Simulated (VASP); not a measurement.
# TiAl3 (Pm-3m) in VASP: single point with r2SCAN

Aim: the single point of TiAl3 with r2SCAN.

All numbers are computed with VASP 6.6.1; they aren't measurements. Logs are shortened: lines on timing, memory, paths and dates and some standing lists are left out, and cuts for length are marked.

### Step 1. The cell of the first run

It takes space group Pm-3m (No. 221, cubic). The conventional cell has a = 3.956 Å, b = 3.956 Å, c = 3.956 Å, α = 90.00°, β = 90.00°, γ = 90.00°. Within 3.7 Å of Ti (site symmetry m-3m) lie 12 Al at 2.80 Å. Al (site symmetry 4/mmm) has 4 Ti at 2.80 Å and 8 Al at 2.80 Å within 3.7 Å.

### Step 2. Single point, r2SCAN

Contents of POSCAR:

```
TiAl3
1.0
   -3.9556712500      3.9556712500      3.9556712500
    3.9556712500     -3.9556712500      3.9556712500
    3.9556712500      3.9556712500     -3.9556712500
Ti Al
4 12
Direct
    0.0000000000      0.0000000000      0.0000000000
    0.5000000000      0.5000000000      0.0000000000
    0.5000000000      0.0000000000      0.5000000000
    0.0000000000      0.5000000000      0.5000000000
    0.2500000000      0.2500000000      0.5000000000
    0.7500000000      0.7500000000      0.5000000000
    0.7500000000      0.2500000000      0.0000000000
    0.2500000000      0.7500000000      0.0000000000
    0.2500000000      0.5000000000      0.2500000000
    0.7500000000      0.0000000000      0.2500000000
    0.7500000000      0.5000000000      0.7500000000
    0.2500000000      0.0000000000      0.7500000000
    0.5000000000      0.2500000000      0.2500000000
    0.0000000000      0.7500000000      0.2500000000
    0.0000000000      0.2500000000      0.7500000000
    0.5000000000      0.7500000000      0.7500000000
```

Contents of INCAR.step1:

```
ALGO = Normal
EDIFF = 1E-5
ENCUT = 550
GGA = PE
GGA_COMPAT = F
ISMEAR = 0
LASPH = T
LCHARG = F
LREAL = F
LWAVE = T
NBANDS = 56
NELM = 120
PREC = Accurate
SIGMA = 0.1
```

Contents of INCAR.step2:

```
ALGO = Normal
EDIFF = 1E-6
ENCUT = 550
GGA_COMPAT = F
ISIF = 2
ISMEAR = 0
ISTART = 1
LASPH = T
LCHARG = F
LMIXTAU = T
LREAL = F
LWAVE = F
METAGGA = R2SCAN
NBANDS = 56
NELM = 120
PREC = Accurate
SIGMA = 0.1
```

Contents of KPOINTS:

```
k-points
0
Gamma
  6 6 6
```

Potentials or basis: VASP PAW PBE potentials, release 64 (Ti_sv, Al).

Run with:

```bash
> cat potpaw_PBE.64/Ti_sv/POTCAR potpaw_PBE.64/Al/POTCAR > POTCAR
> cp INCAR.step1 INCAR
> mpirun -np 1 vasp_std > vasp.out
> cp INCAR.step2 INCAR
> mpirun -np 1 vasp_std > vasp.out
```

OUTCAR:

```text
EDIFF = 1E-6
   ENCUT = 550
   ISIF = 2
   ISMEAR = 0
   ISTART = 1
   LASPH = T
   LREAL = F
   METAGGA = R2SCAN
   NELM = 120
   PREC = Accurate

 ion  position               nearest neighbor table
   1  0.000  0.000  0.000-   5 2.80   7 2.80   8 2.80   9 2.80  10 2.80  12 2.80  13 2.80  14 2.80
                            15 2.80   6 2.80  11 2.80  16 2.80
   2  0.500  0.500  0.000-   6 2.80   7 2.80   8 2.80   9 2.80  10 2.80  11 2.80  13 2.80  14 2.80
                            16 2.80   5 2.80  12 2.80  15 2.80
   3  0.500  0.000  0.500-   5 2.80   6 2.80   7 2.80  10 2.80  11 2.80  12 2.80  13 2.80  15 2.80
                            16 2.80   8 2.80   9 2.80  14 2.80
   4  0.000  0.500  0.500-   5 2.80   6 2.80   8 2.80   9 2.80  11 2.80  12 2.80  14 2.80  15 2.80
                            16 2.80   7 2.80  10 2.80  13 2.80
   5  0.250  0.250  0.500-   2 2.80   3 2.80   4 2.80   9 2.80  11 2.80  12 2.80  13 2.80  15 2.80
                            16 2.80   1 2.80  14 2.80  10 2.80
   6  0.750  0.750  0.500-   1 2.80   3 2.80   4 2.80  10 2.80  11 2.80  12 2.80  14 2.80  15 2.80
                            16 2.80   2 2.80  13 2.80   9 2.80
   7  0.750  0.250  0.000-   1 2.80   2 2.80   4 2.80   9 2.80  10 2.80  11 2.80  13 2.80  14 2.80
                            15 2.80   3 2.80  16 2.80  12 2.80
   8  0.250  0.750  0.000-   1 2.80   2 2.80   3 2.80   9 2.80  10 2.80  12 2.80  13 2.80  14 2.80
                            16 2.80   4 2.80  15 2.80  11 2.80
   9  0.250  0.500  0.250-   2 2.80   3 2.80   4 2.80   5 2.80   6 2.80   8 2.80  13 2.80  14 2.80
                            16 2.80  15 2.80   1 2.80   7 2.80
  10  0.750  0.000  0.250-   1 2.80   3 2.80   4 2.80   5 2.80   6 2.80   7 2.80  13 2.80  14 2.80
                            15 2.80  16 2.80   2 2.80   8 2.80
  11  0.750  0.500  0.750-   1 2.80   2 2.80   4 2.80   6 2.80   7 2.80   8 2.80  14 2.80  15 2.80
                            16 2.80  13 2.80   3 2.80   5 2.80
  12  0.250  0.000  0.750-   1 2.80   2 2.80   3 2.80   5 2.80   7 2.80   8 2.80  13 2.80  15 2.80
                            16 2.80  14 2.80   4 2.80   6 2.80
  13  0.500  0.250  0.250-   2 2.80   3 2.80   4 2.80   5 2.80   6 2.80   7 2.80   9 2.80  10 2.80
                            11 2.80  12 2.80   8 2.80   1 2.80
  14  0.000  0.750  0.250-   1 2.80   3 2.80   4 2.80   5 2.80   6 2.80   8 2.80   9 2.80  10 2.80
                            12 2.80  11 2.80   7 2.80   2 2.80
  15  0.000  0.250  0.750-   1 2.80   2 2.80   4 2.80   5 2.80   7 2.80   8 2.80   9 2.80  11 2.80
                            12 2.80  10 2.80   6 2.80   3 2.80
  16  0.500  0.750  0.750-   1 2.80   2 2.80   3 2.80   6 2.80   7 2.80   8 2.80  10 2.80  11 2.80
                            12 2.80   9 2.80   5 2.80   4 2.80

  LATTYP: Found a body centered cubic cell.
 ALAT       =     7.9113425000

  Lattice vectors:

 A1 = (  -3.9556712500,   3.9556712500,   3.9556712500)
 A2 = (   3.9556712500,  -3.9556712500,   3.9556712500)
 A3 = (   3.9556712500,   3.9556712500,  -3.9556712500)

Analysis of symmetry for initial positions (statically):
=====================================================================
 Subroutine PRICEL returns following result:

  LATTYP: Found a simple cubic cell.
 ALAT       =     3.9556712500

  Lattice vectors:

 A1 = (   0.0000000000,   3.9556712500,   0.0000000000)
 A2 = (   3.9556712500,   0.0000000000,   0.0000000000)
 A3 = (   0.0000000000,   0.0000000000,  -3.9556712500)

   4 primitive cells build up your supercell.

 Routine SETGRP: Setting up the symmetry group for a
 body centered cubic supercell.

 Subroutine GETGRP returns: Found 48 space group operations
 (whereof 48 operations were pure point group operations)
 out of a pool of 48 trial point group operations.

The static configuration has the point symmetry O_h .

Analysis of symmetry for dynamics (positions and initial velocities):
=====================================================================
 Subroutine PRICEL returns following result:

  LATTYP: Found a simple cubic cell.
 ALAT       =     3.9556712500

  Lattice vectors:

 A1 = (   0.0000000000,   3.9556712500,   0.0000000000)
 A2 = (   3.9556712500,   0.0000000000,   0.0000000000)
 A3 = (   0.0000000000,   0.0000000000,  -3.9556712500)

   4 primitive cells build up your supercell.

 Routine SETGRP: Setting up the symmetry group for a
 body centered cubic supercell.

 Subroutine GETGRP returns: Found 48 space group operations
 (whereof 48 operations were pure point group operations)
 out of a pool of 48 trial point group operations.

The dynamic configuration has the point symmetry O_h .

[... 36 lines left out ...]
 Grid dimensions read from file:
 generate k-points for:    6    6    6

 Generating k-lattice:

  Cartesian coordinates                     Fractional coordinates (reciprocal lattice)
     0.000000000  0.021066800  0.021066800     0.166666667  0.000000000  0.000000000
     0.021066800  0.000000000  0.021066800     0.000000000  0.166666667  0.000000000
     0.021066800  0.021066800  0.000000000     0.000000000  0.000000000  0.166666667

  Length of vectors
     0.029792954  0.029792954  0.029792954

  Shift w.r.t. Gamma in fractional coordinates (k-lattice)
     0.000000000  0.000000000  0.000000000

 Subroutine IBZKPT returns following result:
 ===========================================

 Found     16 irreducible k-points:

 Following reciprocal coordinates:
            Coordinates               Weight
  0.000000  0.000000  0.000000      1.000000
  0.166667  0.000000  0.000000     12.000000
  0.333333  0.000000  0.000000     12.000000
  0.500000  0.000000  0.000000      6.000000
  0.166667  0.166667  0.000000     24.000000
  0.333333  0.166667  0.000000     48.000000
[... 8 lines left out ...]
  0.500000  0.500000  0.333333     12.000000
  0.500000  0.500000  0.500000      1.000000
   k-points           NKPTS =     16   k-points in BZ     NKDIM =     16   number of bands    NBANDS=     56
   number of dos      NEDOS =    301   number of ions     NIONS =     16
   total plane-waves  NPLWV = 157464
   dimension x,y,z NGX =    54 NGY =   54 NGZ =   54
   dimension x,y,z NGXF=   108 NGYF=  108 NGZF=  108
   ions per type =               4  12
   NGX,Y,Z   is equivalent  to a cutoff of  13.10, 13.10, 13.10 a.u.
   NGXF,Y,Z  is equivalent  to a cutoff of  26.21, 26.21, 26.21 a.u.
 SYSTEM =  unknown system
   PREC   = accura    normal or accurate (medium, high low for compatibility)
   ISTART =      1    job   : 0-new  1-cont  2-samecut
   ICHARG =      0    charge: 1-file 2-atom 10-const
   ISPIN  =      1    spin polarized calculation?
   LNONCOLLINEAR =      F non collinear calculations
   LSORBIT =      F    spin-orbit coupling
   LASPH  =      T    aspherical Exc in radial PAW
   ENCUT  =  550.0 eV  40.42 Ry    6.36 a.u.  13.10 13.10 13.10*2*pi/ulx,y,z
   NELM   =    120;   NELMIN=  2; NELMDL=  0     # of ELM steps
   EDIFF  = 0.1E-05   stopping-criterion for ELM
   LREAL  =      F    real-space projection
   EDIFFG = 0.1E-04   stopping-criterion for IOM
   NSW    =      0    number of steps for IOM
   IBRION =     -1    ionic relax: 0-MD 1-quasi-New 2-CG
   NFREE  =      0    steps in history (QN), initial steepest desc. (CG)
   ISIF   =      2    stress and relaxation
   ISYM   =      2    0-nonsym 1-usesym 2-fastsym
   POTIM  = 0.5000    time-step for ionic-motion
   TEBEG  =    0.0;   TEEND  =   0.0 temperature during run
   PSTRESS=    0.0 pullay stress
   NELECT =      84.0000    total number of electrons
   NUPDOWN=      -1.0000    fix difference up-down
   EMIN   =  10.00;   EMAX   =-10.00  energy-range for DOS
   EFERMI =   0.00;   METHOD = LEGACY
   ISMEAR =     0;   SIGMA  =   0.10  broadening in eV -4-tet -1-fermi 0-gaus
   EFERMI_NEDOS =   21; number of points for ismear=-14 and -15
   IALGO  =     38    algorithm
   IMIX   =      4    mixing-type and parameters
     AMIX     =   0.40;   BMIX     =  1.00
     AMIX_MAG =   1.60;   BMIX_MAG =  1.00
  volume/ion in A,a.u.               =      15.47       104.42
  Fermi-wavevector in a.u.,A,eV,Ry     =   1.141811  2.157711 17.738371  1.303733
  Thomas-Fermi vector in A             =   2.278511
   LORBIT       =      0    0 simple, 1 ext, 2 COOP (PROOUT), +10 PAW based schemes
   METAGGA = R2SCAN    functional components
   LHFCALC =     F    Hartree Fock is set to
   AEXX    =    0.0000 exact exchange contribution
   IVDW    =     0    specifies the selected vdW correction
   LEPSILON=     F    determine dielectric tensor
   LRPA    =     F    only Hartree local field effects (RPA)
 non-spin polarized calculation
 Gauss-broadening in eV      SIGMA  =   0.10
  energy-cutoff  :      550.00
  volume of cell :      247.58
 maximum number of plane-waves:      7278
 NGX is ok and might be reduce to    54
   NGX = 27   NGY = 27   NGZ = 27

 number of electron      84.0000010 magnetization

 Free energy of the ion-electron system (eV)
  ---------------------------------------------------
  ext. energy  EPLUGINS =         0.00000000
  ---------------------------------------------------
  free energy    TOTEN  =      -139.26463989 eV

  energy without entropy =     -139.22180855  energy(sigma->0) =     -139.24322422

 E-fermi :   9.1716     XC(G=0): -11.5907

 val. band max:        9.1684772152   @ k =   0.3333   0.0000   0.0000
 cond. band min:       9.1725864875   @ k =   0.1667   0.0000   0.0000
 fundamental gap:      0.0041092723
 Fermi energy:         9.1716173941

 k-point     1 :       0.0000    0.0000    0.0000
  band No.  band energies     occupation
      1     -50.1687      2.00000
      2     -50.1670      2.00000
      3     -50.1670      2.00000
      4     -50.1670      2.00000
      5     -25.4540      2.00000
      6     -25.4540      2.00000
[... 901 lines left out ...]
     53      10.3559      0.00000
     54      10.3559      0.00000
 [bands above 54 left out]

------------------------ aborting loop because EDIFF is reached ----------------------------------------

  FORCE on cell =-STRESS in cart. coord.  units (eV):
  Direction    XX          YY          ZZ          XY          YZ          ZX
  --------------------------------------------------------------------------------------
  -------------------------------------------------------------------------------------
  Total       -0.1444731     -0.1444731     -0.1444731     -0.0000000      0.0000000      0.0000000
  in kB       -0.9349257     -0.9349257     -0.9349257     -0.0000000      0.0000000      0.0000000
  external PRESSURE =      -0.9349257 kB  Pullay stress =       0.0000000 kB

 VOLUME and BASIS-vectors are now :
 -----------------------------------------------------------------------------
  energy-cutoff  :      550.00
  volume of cell :      247.58
      direct lattice vectors                 reciprocal lattice vectors
    -3.955671250  3.955671250  3.955671250     0.000000000  0.126400797  0.126400797
     3.955671250 -3.955671250  3.955671250     0.126400797  0.000000000  0.126400797
     3.955671250  3.955671250 -3.955671250     0.126400797  0.126400797  0.000000000

 POSITION                                       TOTAL-FORCE (eV/Angst)
 -----------------------------------------------------------------------------------
      0.00000      0.00000      0.00000         0.000000     -0.000000      0.000000
      0.00000      0.00000      3.95567        -0.000000      0.000000      0.000000
      0.00000      3.95567      0.00000         0.000000     -0.000000      0.000000
      3.95567      0.00000      0.00000         0.000000     -0.000000     -0.000000
      1.97784      1.97784      0.00000         0.000000      0.000000     -0.000000
      1.97784      1.97784      3.95567        -0.000000      0.000000     -0.000000
[... 8 lines left out ...]
      3.95567      1.97784     -1.97784        -0.000000      0.000000     -0.000000
      3.95567      1.97784      1.97784        -0.000000      0.000000     -0.000000
 -----------------------------------------------------------------------------------
    total drift:                                0.000000      0.000000     -0.000000

  FREE ENERGIE OF THE ION-ELECTRON SYSTEM (eV)
  ---------------------------------------------------
  free  energy   TOTEN  =      -139.2646398924 eV

  energy  without entropy=     -139.2218085537  energy(sigma->0) =     -139.24322422
```

It took 37 min on 1 thread of Oxide Virtual Turin-like, shared host; peak memory 0.49 GiB.

Results:

| Quantity | Value |
| --- | --- |
| Free energy | -139.2646 eV |
| Pressure | -0.1 GPa |
| Band gap on the k mesh | zero (bands 42 and 43 overlap by 0.83 eV) |

Levels at points of the mesh, in eV from the Fermi level:
```tsv
k point	band 38	band 39	band 40	band 41	band 42	band 43	band 44	band 45	band 46	band 47
(0.00, 0.00, 0.00)	-1.38	-1.38	-1.38	0.13	0.13	0.13	0.63	0.63	0.63	0.65
(0.50, 0.00, 0.00)	-2.20	-0.72	-0.72	-0.60	-0.60	-0.39	-0.39	0.38	0.38	1.25
(0.50, 0.50, 0.50)	-2.30	0.22	0.40	0.40	0.40	0.67	0.67	0.67	0.67	0.67
```

Caveat: the PAW data sets were made with another functional, which shifts forces and pressure a little.
